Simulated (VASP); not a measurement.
Wanted: the native input for a VASP 6.6.1 run.

```yaml
Task: electric field gradients
Functional: PBEsol
Potentials_or_basis: VASP PAW PBE potentials, release 64 (Nb_sv, O)
Cutoff: 520 eV
k_mesh: 6 × 6 × 6
Occupations: fermi-dirac, width 0.05 eV
Spin: no spin polarisation
Dipole_correction: no
Further_INCAR_settings: LREAL = Auto; ALGO = Normal; EDIFF = 1e-08; NBANDS = 83
```

The structure of Nb2O7 lies in POSCAR:

```
Nb2O7
1.0
    0.0000000000      5.2845000000      5.2845000000
    5.2845000000      0.0000000000      5.2845000000
    5.2845000000      5.2845000000      0.0000000000
Nb O
4 14
Direct
    0.1250000000      0.1250000000      0.1250000000
    0.6250000000      0.1250000000      0.1250000000
    0.1250000000      0.1250000000      0.6250000000
    0.1250000000      0.6250000000      0.1250000000
    0.4347402895      0.0652597105      0.0652597105
    0.8152597105      0.1847402895      0.8152597105
    0.0652597105      0.4347402895      0.4347402895
    0.1847402895      0.8152597105      0.1847402895
    0.0652597105      0.4347402895      0.0652597105
    0.8152597105      0.8152597105      0.1847402895
    0.4347402895      0.0652597105      0.4347402895
    0.1847402895      0.1847402895      0.8152597105
    0.8152597105      0.1847402895      0.1847402895
    0.0652597105      0.0652597105      0.4347402895
    0.1847402895      0.8152597105      0.8152597105
    0.4347402895      0.4347402895      0.0652597105
    0.7500000000      0.7500000000      0.7500000000
    0.5000000000      0.5000000000      0.5000000000
```

These files were run (other wordings do the same):

INCAR

```
PREC = Accurate ; ENCUT = 520
EDIFF = 1E-8 ; ISMEAR = -1
SIGMA = 0.05 ; LREAL = Auto
LASPH = T ; NELM = 80
ALGO = Normal ; ISIF = 2
LWAVE = F ; LCHARG = F
GGA = PS ; LEFG = T
NBANDS = 83
```

KPOINTS

```
Automatic mesh
0
Gamma
  6 6 6
```

Potentials or basis: VASP PAW PBE potentials, release 64 (Nb_sv, O).

The run is started by

```sh
$ cat potpaw_PBE.64/Nb_sv/POTCAR potpaw_PBE.64/O/POTCAR > POTCAR
$ mpirun -np 1 vasp_std > vasp.out
```

Results of the run:

```yaml
Pressure: -2.0 GPa
Largest_force: 0.225 eV/Å
Band_gap_on_the_k_mesh: zero (bands 68 and 69 overlap by 0.14 eV)
Largest_electric_field_gradient_by_atom: Nb -29.9; O -34.7, +0.0 (each value once) V/Å²
```

Caveat: without QUAD_EFG the Cq values of the log hold for a quadrupole moment of 1 mb, not for the nuclei; the PAW data sets were made with another functional, which shifts forces and pressure a little.

It took 32 min on 1 thread of AMD EPYC 7R43 64-Core Processor (Zen 3), on a shared host, peak memory 0.5 GiB.
